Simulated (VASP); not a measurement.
# WSe2 (P6_3/mmc) in VASP: notebook

The runs below take WSe2 through relaxation of cell and atoms, with PBEsol.

All numbers are computed with VASP 6.6.1; they aren't measurements. Logs are shortened: lines on timing, memory, paths and dates and some standing lists are left out, and cuts for length are marked.

## (1) The cell of the first run

It takes space group P6_3/mmc (No. 194, hexagonal). The conventional cell has a = 3.035 Å, b = 3.035 Å, c = 11.412 Å, α = 90.00°, β = 90.00°, γ = 120.00°. W (site symmetry -6m2) has 6 Se at 2.41 Å and 6 W at 3.04 Å within 3.2 Å. Within 3.3 Å of Se (site symmetry 3m) lie 3 W at 2.41 Å and 10 Se at 2.98 to 3.30 Å.

## (2) Relaxation of cell and atoms, PBEsol, target pressure 40 GPa, at which the enthalpy is minimised

The input, INCAR:

```
ALGO = Fast
EDIFF = 1E-6
EDIFFG = -0.008
ENCUT = 600
GGA = PS
IBRION = 2
ISIF = 3
ISMEAR = 0
LASPH = True
LCHARG = False
LREAL = False
LWAVE = False
NELM = 100
NSW = 70
PREC = Accurate
PSTRESS = 400.0
SIGMA = 0.01
```

The input, KPOINTS:

```
k-points
0
Gamma
  12 12 4
```

The input, POSCAR:

```
WSe2
1.0
    3.0352532750      0.0000000000      0.0000000000
   -1.5176266375      2.6286064431      0.0000000000
    0.0000000000      0.0000000000     11.4119917435
W Se
2 4
Direct
    0.6666666667      0.3333333333      0.7500000000
    0.3333333333      0.6666666667      0.2500000000
    0.3333333333      0.6666666667      0.8945762452
    0.6666666667      0.3333333333      0.3945762452
    0.3333333333      0.6666666667      0.6054237548
    0.6666666667      0.3333333333      0.1054237548
```

Potentials or basis: VASP PAW PBE potentials, release 64 (W_sv, Se).

The run is started by

```sh
$ cat potpaw_PBE.64/W_sv/POTCAR potpaw_PBE.64/Se/POTCAR > POTCAR
$ mpirun -np 1 vasp_std > vasp.out
```

OUTCAR:

```text
EDIFF = 1E-6
   EDIFFG = -0.008
   ENCUT = 600
   GGA = PS
   IBRION = 2
   ISIF = 3
   ISMEAR = 0
   LASPH = True
   LREAL = False
   NELM = 100
   NSW = 70
   PREC = Accurate
   PSTRESS = 400.0

 ion  position               nearest neighbor table
   1  0.667  0.333  0.750-   3 2.41   5 2.41   3 2.41   5 2.41   3 2.41   5 2.41
   2  0.333  0.667  0.250-   4 2.41   6 2.41   4 2.41   6 2.41   4 2.41   6 2.41
   3  0.333  0.667  0.895-   1 2.41   1 2.41   1 2.41
   4  0.667  0.333  0.395-   2 2.41   2 2.41   2 2.41
   5  0.333  0.667  0.605-   1 2.41   1 2.41   1 2.41
   6  0.667  0.333  0.105-   2 2.41   2 2.41   2 2.41

  LATTYP: Found a hexagonal cell.
 ALAT       =     3.0352532750
 C/A-ratio  =     3.7598153134

  Lattice vectors:

 A1 = (   3.0352532750,   0.0000000000,   0.0000000000)
 A2 = (  -1.5176266375,   2.6286064431,   0.0000000000)
 A3 = (   0.0000000000,   0.0000000000,  11.4119917435)

Analysis of symmetry for initial positions (statically):
=====================================================================
 Subroutine PRICEL returns:
 Original cell was already a primitive cell.

 Routine SETGRP: Setting up the symmetry group for a
 hexagonal supercell.

 Subroutine GETGRP returns: Found 24 space group operations
 (whereof 12 operations were pure point group operations)
 out of a pool of 24 trial point group operations.

The static configuration has the point symmetry D_3d.
 The point group associated with its full space group is D_6h.

Analysis of symmetry for dynamics (positions and initial velocities):
=====================================================================
 Subroutine PRICEL returns:
 Original cell was already a primitive cell.

 Routine SETGRP: Setting up the symmetry group for a
 hexagonal supercell.

 Subroutine GETGRP returns: Found 24 space group operations
 (whereof 12 operations were pure point group operations)
 out of a pool of 24 trial point group operations.

The dynamic configuration has the point symmetry D_3d.
 The point group associated with its full space group is D_6h.

 Subroutine INISYM returns: Found 24 space group operations
 (whereof 12 operations are pure point group operations),
 and found     1 'primitive' translations

----------------------------------------------------------------------------------------

                                     Primitive cell

  volume of cell :      91.0504

  direct lattice vectors                    reciprocal lattice vectors
     3.035253275  0.000000000  0.000000000     0.329461798  0.190214858  0.000000000
    -1.517626638  2.628606443  0.000000000     0.000000000  0.380429715  0.000000000
     0.000000000  0.000000000 11.411991743     0.000000000  0.000000000  0.087627123

  length of vectors
     3.035253275  3.035253275 11.411991743     0.380429715  0.380429715  0.087627123

  position of ions in fractional coordinates (direct lattice)
     0.666666667  0.333333333  0.750000000
     0.333333333  0.666666667  0.250000000
     0.333333333  0.666666667  0.894576245
     0.666666667  0.333333333  0.394576245
     0.333333333  0.666666667  0.605423755
     0.666666667  0.333333333  0.105423755

  ion indices of the primitive-cell ions
   primitive index   ion index
                 1           1
                 2           2
                 3           3
                 4           4
                 5           5
                 6           6

----------------------------------------------------------------------------------------

 KPOINTS: k-points

Automatic generation of k-mesh.
 Grid dimensions read from file:
 generate k-points for:   12   12    4

 Generating k-lattice:

  Cartesian coordinates                     Fractional coordinates (reciprocal lattice)
     0.027455150  0.015851238  0.000000000     0.083333333  0.000000000  0.000000000
     0.000000000  0.031702476  0.000000000     0.000000000  0.083333333  0.000000000
     0.000000000  0.000000000  0.021906781     0.000000000  0.000000000  0.250000000

  Length of vectors
     0.031702476  0.031702476  0.021906781

  Shift w.r.t. Gamma in fractional coordinates (k-lattice)
     0.000000000  0.000000000  0.000000000

 Subroutine IBZKPT returns following result:
 ===========================================

 Found     57 irreducible k-points:

 Following reciprocal coordinates:
            Coordinates               Weight
  0.000000  0.000000  0.000000      1.000000
  0.083333  0.000000  0.000000      6.000000
  0.166667  0.000000  0.000000      6.000000
  0.250000  0.000000  0.000000      6.000000
  0.333333  0.000000  0.000000      6.000000
  0.416667  0.000000  0.000000      6.000000
[... 16 lines left out ...]
  0.250000  0.000000  0.250000     12.000000
  0.333333  0.000000  0.250000     12.000000
 [... further k-points ...]
   k-points           NKPTS =     57   k-points in BZ     NKDIM =     57   number of bands    NBANDS=     31
   number of dos      NEDOS =    301   number of ions     NIONS =      6
   total plane-waves  NPLWV =  55296
   dimension x,y,z NGX =    24 NGY =   24 NGZ =   96
   dimension x,y,z NGXF=    48 NGYF=   48 NGZF=  192
   ions per type =               2   4
   NGX,Y,Z   is equivalent  to a cutoff of  13.15, 13.15, 13.98 a.u.
   NGXF,Y,Z  is equivalent  to a cutoff of  26.29, 26.29, 27.97 a.u.
 SYSTEM =  unknown system
   PREC   = accura    normal or accurate (medium, high low for compatibility)
   ISTART =      0    job   : 0-new  1-cont  2-samecut
   ICHARG =      2    charge: 1-file 2-atom 10-const
   ISPIN  =      1    spin polarized calculation?
   LNONCOLLINEAR =      F non collinear calculations
   LSORBIT =      F    spin-orbit coupling
   LASPH  =      T    aspherical Exc in radial PAW
   ENCUT  =  600.0 eV  44.10 Ry    6.64 a.u.   6.06  6.06 22.79*2*pi/ulx,y,z
   NELM   =    100;   NELMIN=  2; NELMDL= -5     # of ELM steps
   EDIFF  = 0.1E-05   stopping-criterion for ELM
   LREAL  =      F    real-space projection
   EDIFFG = -.8E-02   stopping-criterion for IOM
   NSW    =     70    number of steps for IOM
   IBRION =      2    ionic relax: 0-MD 1-quasi-New 2-CG
   NFREE  =      1    steps in history (QN), initial steepest desc. (CG)
   ISIF   =      3    stress and relaxation
   ISYM   =      2    0-nonsym 1-usesym 2-fastsym
   POTIM  = 0.5000    time-step for ionic-motion
   TEBEG  =    0.0;   TEEND  =   0.0 temperature during run
   PSTRESS=  400.0 pullay stress
   NELECT =      52.0000    total number of electrons
   NUPDOWN=      -1.0000    fix difference up-down
   EMIN   =  10.00;   EMAX   =-10.00  energy-range for DOS
   EFERMI =   0.00;   METHOD = LEGACY
   ISMEAR =     0;   SIGMA  =   0.01  broadening in eV -4-tet -1-fermi 0-gaus
   EFERMI_NEDOS =   21; number of points for ismear=-14 and -15
   IALGO  =     68    algorithm
   IMIX   =      4    mixing-type and parameters
     AMIX     =   0.40;   BMIX     =  1.00
     AMIX_MAG =   1.60;   BMIX_MAG =  1.00
  volume/ion in A,a.u.               =      15.18       102.41
  Fermi-wavevector in a.u.,A,eV,Ry     =   1.358257  2.566734 25.100873  1.844862
  Thomas-Fermi vector in A             =   2.485106
   LORBIT       =      0    0 simple, 1 ext, 2 COOP (PROOUT), +10 PAW based schemes
   GGA     = PS    functional components
   LHFCALC =     F    Hartree Fock is set to
   AEXX    =    0.0000 exact exchange contribution
   IVDW    =     0    specifies the selected vdW correction
   LEPSILON=     F    determine dielectric tensor
   LRPA    =     F    only Hartree local field effects (RPA)
 conjugate gradient relaxation of ions
 non-spin polarized calculation
 RMM-DIIS sequential band-by-band and
 Gauss-broadening in eV      SIGMA  =   0.01
  energy-cutoff  :      600.00
  volume of cell :       91.05
 maximum number of plane-waves:      3096
   NGX = 13   NGY = 13   NGZ = 45

--------------------------------------- Ionic step        1  -------------------------------------------

 number of electron      52.0000002 magnetization

 Free energy of the ion-electron system (eV)
  ---------------------------------------------------
  ext. energy  EPLUGINS =         0.00000000
  ---------------------------------------------------
  free energy    TOTEN  =       -43.97656731 eV

  energy without entropy =      -43.97652414  energy(sigma->0) =      -43.97654572

------------------------ aborting loop because EDIFF is reached ----------------------------------------

  FORCE on cell =-STRESS in cart. coord.  units (eV):
  Direction    XX          YY          ZZ          XY          YZ          ZX
  --------------------------------------------------------------------------------------
  -------------------------------------------------------------------------------------
  Total       24.0448646     24.0448646     27.1747436      0.0000000      0.0000000      0.0000000
  in kB      423.1077343    423.1077343    478.1829463      0.0000000      0.0000000      0.0000000
  external PRESSURE =      41.4661383 kB  Pullay stress =     400.0000000 kB
[... 29 lines left out ...]
--------------------------------------- Ionic step        2  -------------------------------------------

 number of electron      52.0000004 magnetization

 E-fermi :   9.2419     XC(G=0): -12.3135

 val. band max:        9.1936006239   @ k =   0.0000   0.0000   0.0000
 cond. band min:       9.3004138908   @ k =   0.1667   0.1667   0.0000
 fundamental gap:      0.1068132669
 Fermi energy:         9.2419480608

 k-point     1 :       0.0000    0.0000    0.0000
  band No.  band energies     occupation
      1     -64.9683      2.00000
      2     -64.9682      2.00000
      3     -29.3722      2.00000
      4     -29.3719      2.00000
      5     -28.9818      2.00000
      6     -28.9818      2.00000
[... 886 lines left out ...]
  energy  without entropy=      -44.4698235235  energy(sigma->0) =      -44.46982453

  enthalpy is  TOTEN    =       -21.3485550607 eV   P V=       23.1212704762

[... ionic steps 4 to 7 ...]

--------------------------------------- Ionic step        8  -------------------------------------------

 number of electron      52.0000001 magnetization

------------------------ aborting loop because EDIFF is reached ----------------------------------------
[... 79 lines left out ...]
--------------------------------------- Ionic step       10  -------------------------------------------

 number of electron      51.9999998 magnetization

 Free energy of the ion-electron system (eV)
  ---------------------------------------------------
  ext. energy  EPLUGINS =         0.00000000
  ---------------------------------------------------
  free energy    TOTEN  =       -43.87566675 eV

  energy without entropy =      -43.87566675  energy(sigma->0) =      -43.87566675

 E-fermi :  10.4503     XC(G=0): -12.6494

 val. band max:       10.4090118180   @ k =   0.1667   0.1667   0.0000
 cond. band min:      10.4892573908   @ k =   0.0000   0.0000   0.0000
 fundamental gap:      0.0802455728
 Fermi energy:        10.4503230352

 k-point     1 :       0.0000    0.0000    0.0000
  band No.  band energies     occupation
      1     -63.8535      2.00000
      2     -63.8535      2.00000
      3     -28.3725      2.00000
      4     -28.3719      2.00000
      5     -27.9100      2.00000
      6     -27.9100      2.00000
[... 844 lines left out ...]
  energy  without entropy=      -43.8756667508  energy(sigma->0) =      -43.87566675

  enthalpy is  TOTEN    =       -21.4280482477 eV   P V=       22.4476185032

 reached required accuracy - stopping structural energy minimisation
```

Wall time 11 min (1 thread of Oxide Virtual Turin-like, shared host); peak memory 0.32 GiB.

Results:

```
Free energy                                                : -43.8757 eV
Relaxed volume                                             : 14.99 Å³/atom
Relaxed cell                                               : a = 3.022 Å, b = 3.022 Å, c = 11.371 Å, α = 90.00°, β = 90.00°, γ = 120.00°
Space group after relaxing (to 0.1 Å)                      : P6_3/mmc (No. 194)
Energy change on relaxing (the run minimises the enthalpy) : +16.8 meV/atom
Ionic steps                                                : 10
Pressure after relaxing                                    : 40.0 GPa
Largest force after relaxing                               : 0.006 eV/Å
Band gap on the k mesh                                     : zero (bands 26 and 27 overlap by 0.22 eV)
```

Forces on the atoms (eV/Å):
```
W    0.000  0.000  0.000
W    0.000  0.000  0.000
Se   0.000  0.000  0.006
Se   0.000  0.000  0.006
Se   0.000  0.000 -0.006
Se   0.000  0.000 -0.006
```

The path:
| step | energy change (eV) | largest force (eV/Å) | pressure (GPa) | volume (Å³) |
| --- | --- | --- | --- | --- |
| 1 | 0.0000 | 1.5984 | 44.15 | 91.05 |
| 2 | -0.9151 | 1.6038 | 17.95 | 96.31 |
| 3 | -0.4933 | 0.4502 | 34.94 | 92.61 |
| 4 | 0.3794 | 0.1613 | 42.08 | 88.88 |
| 5 | 0.0908 | 0.0282 | 39.82 | 89.99 |
| 6 | 0.1576 | 0.1315 | 41.12 | 89.69 |
| 7 | 0.1464 | 0.1194 | 40.92 | 89.74 |
| 8 | -0.0360 | 0.1387 | 37.81 | 90.48 |
| 9 | 0.0859 | 0.0358 | 39.91 | 89.97 |
| 10 | 0.1009 | 0.0064 | 39.96 | 89.91 |

Final structure:
```cif
data_structure
_symmetry_space_group_name_H-M 'P 1'
_symmetry_Int_Tables_number 1
_cell_length_a 3.0216
_cell_length_b 3.0216
_cell_length_c 11.3711
_cell_angle_alpha 90.000
_cell_angle_beta 90.000
_cell_angle_gamma 120.000
_cell_volume 89.91
loop_
_atom_site_label
_atom_site_type_symbol
_atom_site_fract_x
_atom_site_fract_y
_atom_site_fract_z
_atom_site_occupancy
W1 W 0.66667 0.33333 0.75000 1
W2 W 0.33333 0.66667 0.25000 1
Se1 Se 0.33333 0.66667 0.89999 1
Se2 Se 0.66667 0.33333 0.39999 1
Se3 Se 0.33333 0.66667 0.60001 1
Se4 Se 0.66667 0.33333 0.10001 1
```

Levels at points of the mesh, in eV from the Fermi level:
```tsv
k point	band 24	band 25	band 26	band 27	band 28	band 29
(0.00, 0.00, 0.00)	-1.28	0.04	0.13	2.45	2.45	2.79
(0.50, 0.00, 0.00)	-2.09	-2.03	-0.54	1.77	2.77	2.90
(0.00, 0.00, 0.50)	-1.44	0.11	0.11	2.63	2.63	2.63
(0.50, 0.00, 0.50)	-2.14	-1.30	-1.30	2.54	2.54	2.90
```

Caveat: the cell is relaxed towards a set pressure, so the run minimises the enthalpy, not the energy; the PAW data sets were made with another functional, which shifts forces and pressure a little; spin-orbit coupling is left out, which moves the levels of the heavy elements.

[end of part 1 of 3]

The gap in the log of VASP goes by the Fermi energy; the results here count the filled bands.